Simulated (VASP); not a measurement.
# Au (Fm-3m) in VASP: further runs

Aim: see how the results for Au move with the level of theory and the settings. Levels: LDA, PBEsol, r2SCAN. Tasks: electric field gradients.

Everything below comes from runs of VASP 6.6.1. Logs are shortened: lines on timing, memory, paths and dates and some standing lists are left out, and cuts for length are marked.

## 1. The cell of the first run

Symmetry: Fm-3m, No. 225, cubic system. Conventional cell: a = 4.100 Å, b = 4.100 Å, c = 4.100 Å, α = 90.00°, β = 90.00°, γ = 90.00°. Within 3.8 Å of Au (site symmetry m-3m) lie 12 Au at 2.90 Å.

## 2. Electric field gradients, LDA (17.23 Å³/atom)

INCAR

```
  PREC = Accurate
  ENCUT = 520
  EDIFF = 1E-8
  ISMEAR = -1
  SIGMA = 0.03
  LREAL = False
  LASPH = True
  NELM = 80
  ALGO = Normal
  ISIF = 2
  LWAVE = False
  LCHARG = False
  LEFG = True
  NBANDS = 12
```

KPOINTS

```
regular mesh
0
Gamma
  14 14 14
```

POSCAR

```
Au
1.0
    0.0000000000      2.0501785562      2.0501785562
    2.0501785562      0.0000000000      2.0501785562
    2.0501785562      2.0501785562      0.0000000000
Au
1
Direct
    0.0000000000      0.0000000000      0.0000000000
```

Potentials or basis: VASP PAW LDA potentials, release 64 (Au).

Launch:

```
$ cat potpaw_LDA.64/Au/POTCAR > POTCAR
$ mpirun -np 1 vasp_std > vasp.out
```

OUTCAR:

```text
PREC = Accurate
   ENCUT = 520
   EDIFF = 1E-8
   ISMEAR = -1
   LREAL = False
   LASPH = True
   NELM = 80
   ISIF = 2

 ion  position               nearest neighbor table
   1  0.000  0.000  0.000-

  LATTYP: Found a face centered cubic cell.
 ALAT       =     4.1003571124

  Lattice vectors:

 A1 = (   0.0000000000,   2.0501785562,   2.0501785562)
 A2 = (   2.0501785562,   0.0000000000,   2.0501785562)
 A3 = (   2.0501785562,   2.0501785562,   0.0000000000)

Analysis of symmetry for initial positions (statically):
=====================================================================
 Subroutine PRICEL returns:
 Original cell was already a primitive cell.

 Routine SETGRP: Setting up the symmetry group for a
 face centered cubic supercell.

 Subroutine GETGRP returns: Found 48 space group operations
 (whereof 48 operations were pure point group operations)
 out of a pool of 48 trial point group operations.

The static configuration has the point symmetry O_h .

Analysis of symmetry for dynamics (positions and initial velocities):
=====================================================================
 Subroutine PRICEL returns:
 Original cell was already a primitive cell.

 Routine SETGRP: Setting up the symmetry group for a
 face centered cubic supercell.

 Subroutine GETGRP returns: Found 48 space group operations
 (whereof 48 operations were pure point group operations)
 out of a pool of 48 trial point group operations.

The dynamic configuration has the point symmetry O_h .

 Subroutine INISYM returns: Found 48 space group operations
 (whereof 48 operations are pure point group operations),
 and found     1 'primitive' translations

----------------------------------------------------------------------------------------

                                     Primitive cell

  volume of cell :      17.2348

  direct lattice vectors                    reciprocal lattice vectors
     0.000000000  2.050178556  2.050178556    -0.243881197  0.243881197  0.243881197
     2.050178556  0.000000000  2.050178556     0.243881197 -0.243881197  0.243881197
     2.050178556  2.050178556  0.000000000     0.243881197  0.243881197 -0.243881197

  length of vectors
     2.899390319  2.899390319  2.899390319     0.422414624  0.422414624  0.422414624

  position of ions in fractional coordinates (direct lattice)
     0.000000000  0.000000000  0.000000000

  ion indices of the primitive-cell ions
   primitive index   ion index
                 1           1

----------------------------------------------------------------------------------------

 KPOINTS: regular mesh

Automatic generation of k-mesh.
 Grid dimensions read from file:
 generate k-points for:   14   14   14

 Generating k-lattice:

  Cartesian coordinates                     Fractional coordinates (reciprocal lattice)
    -0.017420085  0.017420085  0.017420085     0.071428571  0.000000000  0.000000000
     0.017420085 -0.017420085  0.017420085     0.000000000  0.071428571  0.000000000
     0.017420085  0.017420085 -0.017420085     0.000000000  0.000000000  0.071428571

  Length of vectors
     0.030172473  0.030172473  0.030172473

  Shift w.r.t. Gamma in fractional coordinates (k-lattice)
     0.000000000  0.000000000  0.000000000

 Subroutine IBZKPT returns following result:
 ===========================================

 Found    104 irreducible k-points:

 Following reciprocal coordinates:
            Coordinates               Weight
  0.000000  0.000000  0.000000      1.000000
  0.071429  0.000000  0.000000      8.000000
  0.142857  0.000000  0.000000      8.000000
  0.214286  0.000000  0.000000      8.000000
  0.285714  0.000000  0.000000      8.000000
  0.357143  0.000000  0.000000      8.000000
[... 16 lines left out ...]
  0.214286  0.142857  0.000000     24.000000
  0.285714  0.142857  0.000000     24.000000
 [... further k-points ...]
   k-points           NKPTS =    104   k-points in BZ     NKDIM =    104   number of bands    NBANDS=     12
   number of dos      NEDOS =    301   number of ions     NIONS =      1
   total plane-waves  NPLWV =  13824
   dimension x,y,z NGX =    24 NGY =   24 NGZ =   24
   dimension x,y,z NGXF=    48 NGYF=   48 NGZF=   48
   ions per type =               1
   NGX,Y,Z   is equivalent  to a cutoff of  13.76, 13.76, 13.76 a.u.
   NGXF,Y,Z  is equivalent  to a cutoff of  27.52, 27.52, 27.52 a.u.
 SYSTEM =  unknown system
   PREC   = accura    normal or accurate (medium, high low for compatibility)
   ISTART =      0    job   : 0-new  1-cont  2-samecut
   ICHARG =      2    charge: 1-file 2-atom 10-const
   ISPIN  =      1    spin polarized calculation?
   LNONCOLLINEAR =      F non collinear calculations
   LSORBIT =      F    spin-orbit coupling
   LASPH  =      T    aspherical Exc in radial PAW
   ENCUT  =  520.0 eV  38.22 Ry    6.18 a.u.   5.39  5.39  5.39*2*pi/ulx,y,z
   NELM   =     80;   NELMIN=  2; NELMDL= -5     # of ELM steps
   EDIFF  = 0.1E-07   stopping-criterion for ELM
   LREAL  =      F    real-space projection
   EDIFFG = 0.1E-06   stopping-criterion for IOM
   NSW    =      0    number of steps for IOM
   IBRION =     -1    ionic relax: 0-MD 1-quasi-New 2-CG
   NFREE  =      0    steps in history (QN), initial steepest desc. (CG)
   ISIF   =      2    stress and relaxation
   ISYM   =      2    0-nonsym 1-usesym 2-fastsym
   POTIM  = 0.5000    time-step for ionic-motion
   TEBEG  =    0.0;   TEEND  =   0.0 temperature during run
   PSTRESS=    0.0 pullay stress
   NELECT =      11.0000    total number of electrons
   NUPDOWN=      -1.0000    fix difference up-down
   EMIN   =  10.00;   EMAX   =-10.00  energy-range for DOS
   EFERMI =   0.00;   METHOD = LEGACY
   ISMEAR =    -1;   SIGMA  =   0.03  broadening in eV -4-tet -1-fermi 0-gaus
   EFERMI_NEDOS =   21; number of points for ismear=-14 and -15
   IALGO  =     38    algorithm
   IMIX   =      4    mixing-type and parameters
     AMIX     =   0.40;   BMIX     =  1.00
     AMIX_MAG =   1.60;   BMIX_MAG =  1.00
  volume/ion in A,a.u.               =      17.23       116.31
  Fermi-wavevector in a.u.,A,eV,Ry     =   1.409518  2.663603 27.031262  1.986742
  Thomas-Fermi vector in A             =   2.531566
   LORBIT       =      0    0 simple, 1 ext, 2 COOP (PROOUT), +10 PAW based schemes
   GGA     = CA    functional components
   LHFCALC =     F    Hartree Fock is set to
   AEXX    =    0.0000 exact exchange contribution
   IVDW    =     0    specifies the selected vdW correction
   LEPSILON=     F    determine dielectric tensor
   LRPA    =     F    only Hartree local field effects (RPA)
 non-spin polarized calculation
  energy-cutoff  :      520.00
  volume of cell :       17.23
 maximum number of plane-waves:       483
 NGX is ok and might be reduce to    24
   NGX = 11   NGY = 11   NGZ = 11

 number of electron      11.0000000 magnetization

 Free energy of the ion-electron system (eV)
  ---------------------------------------------------
  ext. energy  EPLUGINS =         0.00000000
  ---------------------------------------------------
  free energy    TOTEN  =        -4.43112953 eV

  energy without entropy =       -4.43055285  energy(sigma->0) =       -4.43084119

 E-fermi :   9.0207     XC(G=0): -12.9186

 val. band max:        8.9463079664   @ k =   0.5000   0.2857   0.1429
 cond. band min:       9.0943350577   @ k =   0.5000   0.3571   0.1429
 fundamental gap:      0.1480270913
 Fermi energy:         9.0206529842

 k-point     1 :       0.0000    0.0000    0.0000
  band No.  band energies     occupation
      1      -0.7011      2.00000
      2       4.4435      2.00000
      3       4.4435      2.00000
      4       4.4435      2.00000
      5       5.9527      2.00000
      6       5.9527      2.00000
      7      23.5975      0.00000
      8      27.4866      0.00000
      9      27.4866      0.00000
     10      27.4866      0.00000
     11      32.4812      0.00000
     12      36.9273      0.00000

 k-point     2 :       0.0714    0.0000    0.0000
  band No.  band energies     occupation
      1      -0.5251      2.00000
      2       4.3869      2.00000
      3       4.5034      2.00000
      4       4.5034      2.00000
      5       5.9260      2.00000
      6       5.9260      2.00000
      7      23.8003      0.00000
      8      26.4062      0.00000
      9      27.6935      0.00000
     10      27.6935      0.00000
     11      33.2414      0.00000
     12      35.2241      0.00000
[... 316 lines left out ...]
 k-point    24 :       0.2857    0.1429    0.0000
  band No.  band energies     occupation
      1       1.5062      2.00000
      2       3.7334      2.00000
      3       4.7330      2.00000
      4       5.1284      2.00000
      5       5.9866      2.00000
      6       6.5111      2.00000
      7      20.9857      0.00000
      8      25.1573      0.00000
      9      25.2982      0.00000
     10      27.2812      0.00000
     11      29.9659      0.00000
     12      33.3496      0.00000

 [... further k-points ...]
[... 5 lines left out ...]
  --------------------------------------------------------------------------------------
  -------------------------------------------------------------------------------------
  Total       -0.6854884     -0.6854884     -0.6854884      0.0000000     -0.0000000      0.0000000
  in kB      -63.7243822    -63.7243822    -63.7243822      0.0000000     -0.0000000      0.0000000
  external PRESSURE =     -63.7243822 kB  Pullay stress =       0.0000000 kB

 VOLUME and BASIS-vectors are now :
 -----------------------------------------------------------------------------
  energy-cutoff  :      520.00
  volume of cell :       17.23
      direct lattice vectors                 reciprocal lattice vectors
     0.000000000  2.050178556  2.050178556    -0.243881197  0.243881197  0.243881197
     2.050178556  0.000000000  2.050178556     0.243881197 -0.243881197  0.243881197
     2.050178556  2.050178556  0.000000000     0.243881197  0.243881197 -0.243881197

 POSITION                                       TOTAL-FORCE (eV/Angst)
 -----------------------------------------------------------------------------------
      0.00000      0.00000      0.00000         0.000000      0.000000     -0.000000
 -----------------------------------------------------------------------------------
    total drift:                               -0.000000      0.000000      0.000000

  FREE ENERGIE OF THE ION-ELECTRON SYSTEM (eV)
  ---------------------------------------------------
  free  energy   TOTEN  =        -4.4311295334 eV

  energy  without entropy=       -4.4305528502  energy(sigma->0) =       -4.43084119

 Electric field gradients (V/A^2)
---------------------------------------------------------------------
 ion       V_xx      V_yy      V_zz      V_xy      V_xz      V_yz
---------------------------------------------------------------------
   1      -0.000    -0.000     0.000    -0.000    -0.000    -0.000
---------------------------------------------------------------------

 Electric field gradients after diagonalization (V/A^2)
 (convention: |V_zz| > |V_xx| > |V_yy|)
----------------------------------------------------------------------
 ion       V_xx      V_yy      V_zz     asymmetry (V_yy - V_xx)/ V_zz
----------------------------------------------------------------------
   1       0.000     0.000    -0.000       0.000
----------------------------------------------------------------------

           NMR quadrupolar parameters

 Cq : quadrupolar parameter    Cq=e*Q*V_zz/h
 eta: asymmetry parameters     (V_yy - V_xx)/ V_zz
 Q  : nuclear electric quadrupole moment in mb (millibarn)
----------------------------------------------------------------------
 ion       Cq(MHz)       eta       Q (mb)
----------------------------------------------------------------------
   1      -0.000       0.000       1.000
----------------------------------------------------------------------
```

It took 11 s on 1 thread of Intel Xeon 8259CL, shared host; peak memory 0.15 GiB.

What came out:

```yaml
Free_energy: -4.4311 eV
Pressure: -6.4 GPa
Band_gap_on_the_k_mesh: zero (an odd number of electrons rules out a gap without spin polarisation)
Largest_electric_field_gradient_by_atom: zero within the noise of the run
```

Caveat: the cell stands under tension; spin-orbit coupling is left out, which moves the levels of the heavy elements.

## 3. Electric field gradients, PBEsol

This run uses another cell than the first one, of 17.95 Å³/atom.

INCAR

```
ALGO = Normal ; EDIFF = 1E-8
ENCUT = 520 ; GGA = PS
ISIF = 2 ; ISMEAR = -1
LASPH = True ; LCHARG = False
LEFG = True ; LREAL = False
LWAVE = False ; NBANDS = 12
NELM = 100 ; PREC = Accurate
SIGMA = 0.03
```

KPOINTS

```
k-points
0
Gamma
  14 14 14
```

POSCAR

```
Au
1.0
    0.0000000000      2.0782666844      2.0782666844
    2.0782666844      0.0000000000      2.0782666844
    2.0782666844      2.0782666844      0.0000000000
Au
1
Direct
    0.0000000000      0.0000000000      0.0000000000
```

Potentials or basis: VASP PAW PBE potentials, release 64 (Au).

Launch:

```
$ cat potpaw_PBE.64/Au/POTCAR > POTCAR
$ mpirun -np 1 vasp_std > vasp.out
```

OUTCAR:

```text
EDIFF = 1E-8
   ENCUT = 520
   GGA = PS
   ISIF = 2
   ISMEAR = -1
   LASPH = True
   LREAL = False
   NELM = 100
   PREC = Accurate

 ion  position               nearest neighbor table
   1  0.000  0.000  0.000-

  LATTYP: Found a face centered cubic cell.
 ALAT       =     4.1565333688

  Lattice vectors:

 A1 = (   0.0000000000,   2.0782666844,   2.0782666844)
 A2 = (   2.0782666844,   0.0000000000,   2.0782666844)
[... 566 lines left out ...]
    total drift:                                0.000000      0.000000      0.000000

  FREE ENERGIE OF THE ION-ELECTRON SYSTEM (eV)
  ---------------------------------------------------
  free  energy   TOTEN  =        -3.8959958239 eV

  energy  without entropy=       -3.8953752274  energy(sigma->0) =       -3.89568553

 Electric field gradients (V/A^2)
---------------------------------------------------------------------
 ion       V_xx      V_yy      V_zz      V_xy      V_xz      V_yz
---------------------------------------------------------------------
   1      -0.000     0.000     0.000    -0.000    -0.000    -0.000
---------------------------------------------------------------------

 Electric field gradients after diagonalization (V/A^2)
 (convention: |V_zz| > |V_xx| > |V_yy|)
----------------------------------------------------------------------
 ion       V_xx      V_yy      V_zz     asymmetry (V_yy - V_xx)/ V_zz
----------------------------------------------------------------------
   1       0.000     0.000    -0.001       0.000
----------------------------------------------------------------------

           NMR quadrupolar parameters

 Cq : quadrupolar parameter    Cq=e*Q*V_zz/h
 eta: asymmetry parameters     (V_yy - V_xx)/ V_zz
 Q  : nuclear electric quadrupole moment in mb (millibarn)
----------------------------------------------------------------------
 ion       Cq(MHz)       eta       Q (mb)
----------------------------------------------------------------------
   1      -0.000       0.000       1.000
----------------------------------------------------------------------
```

OSZICAR:

```text
N       E                     dE             d eps       ncg     rms          rms(c)
DAV:   1     0.497758985705E+02    0.49776E+02   -0.55830E+03  2552   0.815E+02
DAV:   2    -0.350219685795E+01   -0.53278E+02   -0.49856E+02  2920   0.185E+02
DAV:   3    -0.423058346657E+01   -0.72839E+00   -0.72752E+00  2988   0.211E+01
DAV:   4    -0.423302855629E+01   -0.24451E-02   -0.24450E-02  3000   0.141E+00
DAV:   5    -0.423304708185E+01   -0.18526E-04   -0.18526E-04  3048   0.118E-01    0.818E+00
DAV:   6    -0.391785509798E+01    0.31519E+00   -0.91128E-01  2704   0.752E+00    0.517E+00
DAV:   7    -0.389868498823E+01    0.19170E-01   -0.61787E-02  2964   0.195E+00    0.269E+00
DAV:   8    -0.389600938380E+01    0.26756E-02   -0.11885E-03  2804   0.315E-01    0.290E-01
DAV:   9    -0.389599260846E+01    0.16775E-04   -0.83926E-06  3020   0.260E-02    0.137E-02
DAV:  10    -0.389599582128E+01   -0.32128E-05   -0.13035E-06  3012   0.972E-03    0.153E-03
DAV:  11    -0.389599582394E+01   -0.26620E-08   -0.75719E-08  3068   0.218E-03
   1 F= -.38959958E+01 E0= -.38956855E+01  d E =-.620597E-03
```

It took 12 s on 1 thread of Intel Xeon 8259CL, shared host; peak memory 0.15 GiB.

What came out:

| Item | Value |
| --- | --- |
| Free energy | -3.8960 eV |
| Pressure | -8.4 GPa |
| Band gap on the k mesh | zero (an odd number of electrons rules out a gap without spin polarisation) |
| Largest electric field gradient by atom | zero within the noise of the run |

Caveat: the cell stands under tension; the PAW data sets were made with another functional, which shifts forces and pressure a little; spin-orbit coupling is left out, which moves the levels of the heavy elements.

[end of part 1 of 3]
